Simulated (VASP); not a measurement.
# Mo (Im-3m) in VASP: relaxation of cell and atoms with PBE

Aim: the relaxation of cell and atoms of Mo with PBE.

Program: VASP 6.6.1. These are calculated values, not measurements. Logs are shortened: lines on timing, memory, paths and dates and some standing lists are left out, and cuts for length are marked.

### Step 1. The cell of the first run

Symmetry: Im-3m, No. 229, cubic system. Conventional cell: a = 3.163 Å, b = 3.163 Å, c = 3.163 Å, α = 90.00°, β = 90.00°, γ = 90.00°. Mo (site symmetry m-3m) has 14 Mo at 2.74 to 3.16 Å within 3.6 Å.

### Step 2. Relaxation of cell and atoms, PBE

INCAR

```
SYSTEM = Mo
ALGO     = Normal         ! electronic algorithm
EDIFF    = 1E-7           ! SCF threshold, eV
EDIFFG   = -0.002         ! ionic threshold
ENCUT    = 500            ! plane-wave cutoff, eV
GGA      = PE             ! functional
GGA_COMPAT= .FALSE.      
IBRION   = 2              ! ionic algorithm
ISIF     = 3              ! what is computed and relaxed
ISMEAR   = 0              ! smearing method
LASPH    = .TRUE.         ! aspherical terms in the spheres
LCHARG   = .FALSE.        ! write CHGCAR
LREAL    = .FALSE.        ! projectors in reciprocal space
LWAVE    = .FALSE.        ! write WAVECAR
NELM     = 120            ! most SCF steps
NELMIN   = 4            
NSW      = 100            ! ionic steps
PREC     = Accurate       ! precision mode
SIGMA    = 0.1            ! smearing width, eV
```

KPOINTS

```
k-points
0
G
  18 18 18
  0 0 0
```

POSCAR

```
Mo
1.0
   -1.5816435613      1.5816435613      1.5816435613
    1.5816435613     -1.5816435613      1.5816435613
    1.5816435613      1.5816435613     -1.5816435613
Mo
1
Direct
    0.0000000000      0.0000000000      0.0000000000
```

Potentials or basis: VASP PAW PBE potentials, release 64 (Mo_sv).

Launch:

```
cat potpaw_PBE.64/Mo_sv/POTCAR > POTCAR
mpirun -np 1 vasp_std > vasp.out
```

OUTCAR:

```text
SYSTEM = Mo
   EDIFF = 1E-7
   EDIFFG = -0.002
   ENCUT = 500
   GGA = PE
   IBRION = 2
   ISIF = 3
   ISMEAR = 0
   LASPH = .TRUE.
   LREAL = .FALSE.
   NELM = 120
   NELMIN = 4
   NSW = 100
   PREC = Accurate

 ion  position               nearest neighbor table
   1  0.000  0.000  0.000-

  LATTYP: Found a body centered cubic cell.
 ALAT       =     3.1632871226

  Lattice vectors:

 A1 = (  -1.5816435613,   1.5816435613,   1.5816435613)
 A2 = (   1.5816435613,  -1.5816435613,   1.5816435613)
 A3 = (   1.5816435613,   1.5816435613,  -1.5816435613)

Analysis of symmetry for initial positions (statically):
=====================================================================
 Subroutine PRICEL returns:
 Original cell was already a primitive cell.

 Routine SETGRP: Setting up the symmetry group for a
 body centered cubic supercell.

 Subroutine GETGRP returns: Found 48 space group operations
 (whereof 48 operations were pure point group operations)
 out of a pool of 48 trial point group operations.

The static configuration has the point symmetry O_h .

Analysis of symmetry for dynamics (positions and initial velocities):
=====================================================================
 Subroutine PRICEL returns:
 Original cell was already a primitive cell.

 Routine SETGRP: Setting up the symmetry group for a
 body centered cubic supercell.

 Subroutine GETGRP returns: Found 48 space group operations
 (whereof 48 operations were pure point group operations)
 out of a pool of 48 trial point group operations.

The dynamic configuration has the point symmetry O_h .

 Subroutine INISYM returns: Found 48 space group operations
 (whereof 48 operations are pure point group operations),
 and found     1 'primitive' translations

----------------------------------------------------------------------------------------

                                     Primitive cell

  volume of cell :      15.8265

  direct lattice vectors                    reciprocal lattice vectors
    -1.581643561  1.581643561  1.581643561     0.000000000  0.316126852  0.316126852
     1.581643561 -1.581643561  1.581643561     0.316126852  0.000000000  0.316126852
     1.581643561  1.581643561 -1.581643561     0.316126852  0.316126852  0.000000000

  length of vectors
     2.739487008  2.739487008  2.739487008     0.447070882  0.447070882  0.447070882

  position of ions in fractional coordinates (direct lattice)
     0.000000000  0.000000000  0.000000000

  ion indices of the primitive-cell ions
   primitive index   ion index
                 1           1

----------------------------------------------------------------------------------------

 KPOINTS: k-points

Automatic generation of k-mesh.
 Grid dimensions read from file:
 generate k-points for:   18   18   18

 Generating k-lattice:

  Cartesian coordinates                     Fractional coordinates (reciprocal lattice)
     0.000000000  0.017562603  0.017562603     0.055555556  0.000000000  0.000000000
     0.017562603  0.000000000  0.017562603     0.000000000  0.055555556  0.000000000
     0.017562603  0.017562603  0.000000000     0.000000000  0.000000000  0.055555556

  Length of vectors
     0.024837271  0.024837271  0.024837271

  Shift w.r.t. Gamma in fractional coordinates (k-lattice)
     0.000000000  0.000000000  0.000000000

 Subroutine IBZKPT returns following result:
 ===========================================

 Found    195 irreducible k-points:

 Following reciprocal coordinates:
            Coordinates               Weight
  0.000000  0.000000  0.000000      1.000000
  0.055556  0.000000  0.000000     12.000000
  0.111111  0.000000  0.000000     12.000000
  0.166667  0.000000  0.000000     12.000000
  0.222222  0.000000  0.000000     12.000000
  0.277778  0.000000  0.000000     12.000000
[... 16 lines left out ...]
  0.333333  0.111111  0.000000     48.000000
  0.388889  0.111111 -0.000000     48.000000
 [... further k-points ...]
   k-points           NKPTS =    195   k-points in BZ     NKDIM =    195   number of bands    NBANDS=     11
   number of dos      NEDOS =    301   number of ions     NIONS =      1
   total plane-waves  NPLWV =   8000
   dimension x,y,z NGX =    20 NGY =   20 NGZ =   20
   dimension x,y,z NGXF=    40 NGYF=   40 NGZF=   40
   ions per type =               1
   NGX,Y,Z   is equivalent  to a cutoff of  12.14, 12.14, 12.14 a.u.
   NGXF,Y,Z  is equivalent  to a cutoff of  24.27, 24.27, 24.27 a.u.
 SYSTEM =  Mo
   PREC   = accura    normal or accurate (medium, high low for compatibility)
   ISTART =      0    job   : 0-new  1-cont  2-samecut
   ICHARG =      2    charge: 1-file 2-atom 10-const
   ISPIN  =      1    spin polarized calculation?
   LNONCOLLINEAR =      F non collinear calculations
   LSORBIT =      F    spin-orbit coupling
   LASPH  =      T    aspherical Exc in radial PAW
   ENCUT  =  500.0 eV  36.75 Ry    6.06 a.u.   4.99  4.99  4.99*2*pi/ulx,y,z
   NELM   =    120;   NELMIN=  4; NELMDL= -5     # of ELM steps
   EDIFF  = 0.1E-06   stopping-criterion for ELM
   LREAL  =      F    real-space projection
   EDIFFG = -.2E-02   stopping-criterion for IOM
   NSW    =    100    number of steps for IOM
   IBRION =      2    ionic relax: 0-MD 1-quasi-New 2-CG
   NFREE  =      1    steps in history (QN), initial steepest desc. (CG)
   ISIF   =      3    stress and relaxation
   ISYM   =      2    0-nonsym 1-usesym 2-fastsym
   POTIM  = 0.5000    time-step for ionic-motion
   TEBEG  =    0.0;   TEEND  =   0.0 temperature during run
   PSTRESS=    0.0 pullay stress
   NELECT =      14.0000    total number of electrons
   NUPDOWN=      -1.0000    fix difference up-down
   EMIN   =  10.00;   EMAX   =-10.00  energy-range for DOS
   EFERMI =   0.00;   METHOD = LEGACY
   ISMEAR =     0;   SIGMA  =   0.10  broadening in eV -4-tet -1-fermi 0-gaus
   EFERMI_NEDOS =   21; number of points for ismear=-14 and -15
   IALGO  =     38    algorithm
   IMIX   =      4    mixing-type and parameters
     AMIX     =   0.40;   BMIX     =  1.00
     AMIX_MAG =   1.60;   BMIX_MAG =  1.00
  volume/ion in A,a.u.               =      15.83       106.80
  Fermi-wavevector in a.u.,A,eV,Ry     =   1.571528  2.969758 33.602328  2.469701
  Thomas-Fermi vector in A             =   2.673099
   LORBIT       =      0    0 simple, 1 ext, 2 COOP (PROOUT), +10 PAW based schemes
   GGA     = PE    functional components
   LHFCALC =     F    Hartree Fock is set to
   AEXX    =    0.0000 exact exchange contribution
   IVDW    =     0    specifies the selected vdW correction
   LEPSILON=     F    determine dielectric tensor
   LRPA    =     F    only Hartree local field effects (RPA)
 conjugate gradient relaxation of ions
 non-spin polarized calculation
 Gauss-broadening in eV      SIGMA  =   0.10
  energy-cutoff  :      500.00
  volume of cell :       15.83
 maximum number of plane-waves:       418
   NGX =  9   NGY =  9   NGZ =  9

--------------------------------------- Ionic step        1  -------------------------------------------

 number of electron      14.0000004 magnetization

 Free energy of the ion-electron system (eV)
  ---------------------------------------------------
  ext. energy  EPLUGINS =         0.00000000
  ---------------------------------------------------
  free energy    TOTEN  =       -10.93500417 eV

  energy without entropy =      -10.93231831  energy(sigma->0) =      -10.93366124

------------------------ aborting loop because EDIFF is reached ----------------------------------------

  FORCE on cell =-STRESS in cart. coord.  units (eV):
  Direction    XX          YY          ZZ          XY          YZ          ZX
  --------------------------------------------------------------------------------------
  -------------------------------------------------------------------------------------
  Total       -0.0173723     -0.0173723     -0.0173723      0.0000000     -0.0000000      0.0000000
  in kB       -1.7586586     -1.7586586     -1.7586586      0.0000000     -0.0000000      0.0000000
  external PRESSURE =      -1.7586586 kB  Pullay stress =       0.0000000 kB

 VOLUME and BASIS-vectors are now :
 -----------------------------------------------------------------------------
  energy-cutoff  :      500.00
  volume of cell :       15.83
      direct lattice vectors                 reciprocal lattice vectors
    -1.581643561  1.581643561  1.581643561     0.000000000  0.316126852  0.316126852
     1.581643561 -1.581643561  1.581643561     0.316126852  0.000000000  0.316126852
     1.581643561  1.581643561 -1.581643561     0.316126852  0.316126852  0.000000000
[... 36 lines left out ...]
 POSITION                                       TOTAL-FORCE (eV/Angst)
 -----------------------------------------------------------------------------------
      0.00000      0.00000      0.00000         0.000000     -0.000000      0.000000
 -----------------------------------------------------------------------------------
    total drift:                                0.000000     -0.000000      0.000000

  FREE ENERGIE OF THE ION-ELECTRON SYSTEM (eV)
  ---------------------------------------------------
  free  energy   TOTEN  =       -10.9349684197 eV

  energy  without entropy=      -10.9323138704  energy(sigma->0) =      -10.93364115

--------------------------------------- Ionic step        3  -------------------------------------------

 number of electron      14.0000004 magnetization

 Free energy of the ion-electron system (eV)
  ---------------------------------------------------
  ext. energy  EPLUGINS =         0.00000000
  ---------------------------------------------------
  free energy    TOTEN  =       -10.93501045 eV

  energy without entropy =      -10.93233340  energy(sigma->0) =      -10.93367192

 E-fermi :  12.4234     XC(G=0): -13.3247

 val. band max:       12.4016170287   @ k =   0.3889   0.1111  -0.0000
 cond. band min:      12.4277644451   @ k =  -0.3889   0.4444   0.2778
 fundamental gap:      0.0261474164
 Fermi energy:        12.4234103162

 k-point     1 :       0.0000    0.0000    0.0000
  band No.  band energies     occupation
      1     -48.8732      2.00000
      2     -22.1661      2.00000
      3     -22.1661      2.00000
      4     -22.1661      2.00000
      5       5.2093      2.00000
      6      11.0647      2.00000
      7      11.0647      2.00000
      8      11.0647      2.00000
      9      14.0473      0.00000
     10      14.0473      0.00000
     11      27.2204      0.00000

 k-point     2 :       0.0556    0.0000    0.0000
  band No.  band energies     occupation
      1     -48.8658      2.00000
      2     -22.2096      2.00000
      3     -22.1795      2.00000
      4     -22.1664      2.00000
      5       5.3448      2.00000
      6      10.9885      2.00000
      7      11.0526      2.00000
      8      11.1909      2.00000
      9      13.9340      0.00000
     10      14.0492      0.00000
     11      27.3219      0.00000
[... 295 lines left out ...]
 k-point    24 :       0.3889    0.1111   -0.0000
  band No.  band energies     occupation
      1     -48.6208      2.00000
      2     -23.4314      2.00000
      3     -22.6343      2.00000
      4     -22.2353      2.00000
      5       7.5590      2.00000
      6       9.2139      2.00000
      7      12.4016      1.24207
      8      13.9469      0.00000
      9      15.0617      0.00000
     10      17.7108      0.00000
     11      23.9630      0.00000

 [... further k-points ...]

------------------------ aborting loop because EDIFF is reached ----------------------------------------

  FORCE on cell =-STRESS in cart. coord.  units (eV):
  Direction    XX          YY          ZZ          XY          YZ          ZX
  --------------------------------------------------------------------------------------
  -------------------------------------------------------------------------------------
  Total        0.0009764      0.0009764      0.0009764     -0.0000000      0.0000000      0.0000000
  in kB        0.0989128      0.0989128      0.0989128     -0.0000000      0.0000000      0.0000000
  external PRESSURE =       0.0989128 kB  Pullay stress =       0.0000000 kB

 VOLUME and BASIS-vectors are now :
 -----------------------------------------------------------------------------
  energy-cutoff  :      500.00
  volume of cell :       15.82
      direct lattice vectors                 reciprocal lattice vectors
    -1.581269825  1.581269825  1.581269825     0.000000000  0.316201569  0.316201569
     1.581269825 -1.581269825  1.581269825     0.316201569  0.000000000  0.316201569
     1.581269825  1.581269825 -1.581269825     0.316201569  0.316201569  0.000000000

 POSITION                                       TOTAL-FORCE (eV/Angst)
 -----------------------------------------------------------------------------------
      0.00000      0.00000      0.00000         0.000000     -0.000000     -0.000000
 -----------------------------------------------------------------------------------
    total drift:                                0.000000     -0.000000      0.000000

  FREE ENERGIE OF THE ION-ELECTRON SYSTEM (eV)
  ---------------------------------------------------
  free  energy   TOTEN  =       -10.9350104509 eV

  energy  without entropy=      -10.9323333988  energy(sigma->0) =      -10.93367192

 reached required accuracy - stopping structural energy minimisation
```

It took 39 s on 1 thread of Intel Xeon 8481C, shared host; peak memory 0.15 GiB.

Results:

- Free energy: -10.9350 eV
- Relaxed volume: 15.82 Å³/atom
- Relaxed cell: a = 2.739 Å, b = 2.739 Å, c = 2.739 Å, α = 109.47°, β = 109.47°, γ = 109.47°
- Space group after relaxing (to 0.1 Å): Im-3m (No. 229)
- Energy gained by relaxing: 0.0 meV/atom
- Ionic steps: 3
- Pressure after relaxing: 0.0 GPa
- Band gap on the k mesh: zero (bands 7 and 8 overlap by 5.26 eV)

Final structure:
```
CELL_PARAMETERS angstrom
-1.58127 1.58127 1.58127
1.58127 -1.58127 1.58127
1.58127 1.58127 -1.58127
ATOMIC_POSITIONS crystal
Mo 0.00000 0.00000 0.00000
```

Levels at points of the mesh, in eV from the Fermi level:
```csv
k point,band 5,band 6,band 7,band 8,band 9,band 10
"(0.00, 0.00, 0.00)",-7.21,-1.36,-1.36,-1.36,1.62,1.62
"(0.50, 0.00, 0.00)",-5.27,-3.36,1.57,1.65,2.27,4.64
"(0.50, 0.50, 0.50)",-5.37,-5.37,3.90,3.90,3.90,8.96
```

The gap in the log of VASP goes by the Fermi energy; the results here count the filled bands.